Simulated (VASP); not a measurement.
A run of VASP 6.6.1 is set up as follows.

INCAR

```
SYSTEM = Co
PREC = Accurate
ENCUT = 520
EDIFF = 1E-6
ISMEAR = -1
SIGMA = 0.1
LREAL = .FALSE.
LASPH = .TRUE.
NELM = 80
ALGO = Normal
ISIF = 2
LWAVE = .FALSE.
LCHARG = .FALSE.
GGA = PE
NBANDS = 16
```

Contents of KPOINTS:

```
regular mesh
0
G
  24 24 13
  0 0 0
```

The input POSCAR:

```
Co
1.0
    2.4907448865      0.0000000000      0.0000000000
   -1.2453724432      2.1570483460      0.0000000000
    0.0000000000      0.0000000000      4.0128108288
Co
2
Direct
    0.3333333333      0.6666666667      0.2500000000
    0.6666666667      0.3333333333      0.7500000000
```

Potentials or basis: VASP PAW PBE potentials, release 64 (Co).

Command:

```sh
$ cat potpaw_PBE.64/Co/POTCAR > POTCAR
$ mpirun -np 1 vasp_std > vasp.out
```

Question: Predict the pressure.

Answer: -9.4 GPa.

Question: What does it give for the band gap on the k mesh?

Answer: Zero (band 9 reaches 10.60 eV, above the bottom of band 10 at 9.16 eV).

Stress tensor (GPa, compression positive):
```
-9.30  0.00  0.00
 0.00 -9.30  0.00
 0.00  0.00 -9.60
```

Caveat: the run has no spin polarisation. Spin polarisation is off, so any magnetic state and its effect on volume and gap are missing.

The PBE single point behind this (2 atoms in its input) needed 51 s of wall time on one MPI rank of Intel Xeon 6975P-C (Granite Rapids). The host was shared with other jobs, which can slow a run.
